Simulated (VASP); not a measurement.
# Mo60S119 (a cell with a defect) in VASP: further runs, part 2 of 2

VASP 6.6.1. The steps go on from the part before.

**5. Single point, PBE**

File INCAR:

```
SYSTEM = Mo60S119
PREC     = Accurate       ! precision mode
ENCUT    = 400            ! plane-wave cutoff, eV
EDIFF    = 1E-6           ! SCF threshold, eV
ISMEAR   = -1             ! smearing method
SIGMA    = 0.01           ! smearing width, eV
LREAL    = Auto         
LASPH    = .TRUE.         ! aspherical terms in the spheres
NELM     = 120            ! most SCF steps
ALGO     = Normal         ! electronic algorithm
ISIF     = 2              ! what is computed and relaxed
LWAVE    = .FALSE.        ! write WAVECAR
LCHARG   = .FALSE.        ! write CHGCAR
GGA      = PE             ! functional
NBANDS   = 872            ! bands
GGA_COMPAT= .FALSE.      
LUSENCCL = .FALSE.
```

File KPOINTS:

```
regular mesh
0
G
  1 1 1
  0 0 0
```

File POSCAR:

```
Mo60S119
1.0
   15.6116446600      0.0000001400      0.0000000000
   -0.0000001500     16.2240970400      0.0000000000
    0.0000000000      0.0000000000     12.0827026900
Mo S
60 119
Direct
   -0.0005596442      0.2217010901      0.2499212368
    0.0992802515      0.0549552301      0.2497019978
   -0.0001176035      0.1110575211      0.7497299431
    0.0998503409      0.2777156088      0.7498118784
   -0.0002539717      0.5552816269      0.2498620613
    0.0988549312      0.3891923828      0.2511397556
[... 171 lines left out ...]
    0.8000743284      0.7773288619      0.1192109114
    0.8999352373      0.9439678422      0.1191491703
```

Potentials or basis: VASP PAW PBE potentials, release 64 (Mo_sv, S).

Started as:

```console
$ cat potpaw_PBE.64/Mo_sv/POTCAR potpaw_PBE.64/S/POTCAR > POTCAR
$ mpirun -np 1 vasp_gam > vasp.out
```

OUTCAR:

```text
SYSTEM = Mo60S119
   PREC = Accurate
   ENCUT = 400
   EDIFF = 1E-6
   ISMEAR = -1
   LREAL = Auto
   LASPH = .TRUE.
   NELM = 120
   ISIF = 2
   GGA = PE

 ion  position               nearest neighbor table
   1  0.999  0.222  0.250-  64 2.39  68 2.39 159 2.39 163 2.39  63 2.39  67 2.39  49 3.11  50 3.12
                             2 3.12  13 3.12  54 3.12   6 3.13
   2  0.099  0.055  0.250-  87 2.39  80 2.39  84 2.39  91 2.39  63 2.39  67 2.39  13 3.11  21 3.11
                            50 3.11   9 3.12   1 3.12  14 3.12
   3  1.000  0.111  0.750-  66 2.39  62 2.39 161 2.39  61 2.39 157 2.39  65 2.39  51 3.12  52 3.12
                             4 3.12  12 3.12  60 3.12  15 3.12
   4  0.100  0.278  0.750-  85 2.39  70 2.39  89 2.39  65 2.39  74 2.39  61 2.39  52 3.12   3 3.12
                            15 3.12   7 3.12  16 3.12  19 3.12
   5  1.000  0.555  0.250-  71 2.39 167 2.39  75 2.39  72 2.39 171 2.39  76 2.39   6 3.11  53 3.12
                            54 3.12  58 3.12  10 3.13  17 3.16
   6  0.099  0.389  0.251-  71 2.39  75 2.39  64 2.40  99 2.40  68 2.40  95 2.41  18 3.07  54 3.11
                             5 3.11   1 3.13  17 3.13  13 3.16
   7  1.000  0.444  0.750-  70 2.39 165 2.39  69 2.39  73 2.39 169 2.39  74 2.39  56 3.12   8 3.12
                             4 3.12  55 3.12  52 3.12  19 3.13
[... 473 lines left out ...]
      4     -53.3898      2.00000
      5     -53.3877      2.00000
      6     -53.3850      2.00000
[... 781 lines left out ...]
    788       9.1822      0.00000
    789       9.2363      0.00000
 [bands above 789 left out]

------------------------ aborting loop because EDIFF is reached ----------------------------------------

  FORCE on cell =-STRESS in cart. coord.  units (eV):
  Direction    XX          YY          ZZ          XY          YZ          ZX
  --------------------------------------------------------------------------------------
  -------------------------------------------------------------------------------------
  Total      120.5202419    121.7567174     93.5092441      0.0314218      0.5046577      0.0046102
  in kB       63.0953414     63.7426671     48.9544129      0.0164501      0.2642008      0.0024136
  external PRESSURE =      58.5974738 kB  Pullay stress =       0.0000000 kB

 VOLUME and BASIS-vectors are now :
 -----------------------------------------------------------------------------
  energy-cutoff  :      400.00
  volume of cell :     3060.37
      direct lattice vectors                 reciprocal lattice vectors
    15.611644660  0.000000140  0.000000000     0.064054750  0.000000001 -0.000000000
    -0.000000150 16.224097040  0.000000000    -0.000000001  0.061636712  0.000000000
     0.000000000  0.000000000 12.082702690     0.000000000 -0.000000000  0.082762940

 POSITION                                       TOTAL-FORCE (eV/Angst)
 -----------------------------------------------------------------------------------
     15.60291      3.59690      3.01972         0.017735      0.015514      0.006947
      1.54993      0.89160      3.01708         0.017758      0.017475      0.002449
     15.60981      1.80181      9.05876         0.000679     -0.000177      0.002778
      1.55883      4.50569      9.05975         0.004777      0.002179      0.004630
     15.60768      9.00894      3.01901         0.021824      0.000708      0.008375
      1.54329      6.31429      3.03445         0.098311     -0.048660      0.049972
[... 171 lines left out ...]
     12.49048     12.61146      1.44039        -0.010460      0.000488      0.016262
     14.04947     15.31503      1.43964        -0.000170      0.005326      0.014768
 -----------------------------------------------------------------------------------
    total drift:                                0.008547      0.007452      0.012139

  FREE ENERGIE OF THE ION-ELECTRON SYSTEM (eV)
  ---------------------------------------------------
  free  energy   TOTEN  =     -1296.0169383085 eV

  energy  without entropy=    -1296.0169383085  energy(sigma->0) =    -1296.01693831
```

It took 7.2 min on 1 × NVIDIA H100 80GB with 1 thread of AMD EPYC 7R13 (Zen 3), shared host; peak memory 2.3 GiB.

Results:

| Property | Result |
| --- | --- |
| Free energy | -1296.0169 eV |
| Pressure | 5.9 GPa |
| Largest force | 2.317 eV/Å |

Stress tensor (GPa, compression positive):
```
6.31 0.00 0.00
0.00 6.37 0.03
0.00 0.03 4.90
```

Levels at points of the mesh, in eV from the Fermi level:
| k point | band 775 | band 776 | band 777 | band 778 | band 779 | band 780 |
| --- | --- | --- | --- | --- | --- | --- |
| (0.00, 0.00, 0.00) | -0.92 | -0.55 | -0.26 | 0.25 | 0.30 | 0.59 |

Caveat: the k points lie up to 0.52 Å⁻¹ apart.

**6. Overview**

| cell | pressure (GPa) | largest force (eV/Å) |
| --- | --- | --- |
| as given, atomic positions A | 5.7 | 0.02 |
| as given, atomic positions B | 5.7 | 0.01 |
| as given, atomic positions C | 5.9 | 2.32 |

Alike in all rows: task single point; level PBE; potentials or basis VASP PAW PBE potentials, release 64 (Mo_sv, S); no spin polarisation; k mesh 1 × 1 × 1; cutoff (eV) 400; smearing fermi-dirac 0.01 eV.

Caveats: all runs use coarse meshes.

Total energies depend on the potentials used, so only differences within one code and one set of settings carry meaning.
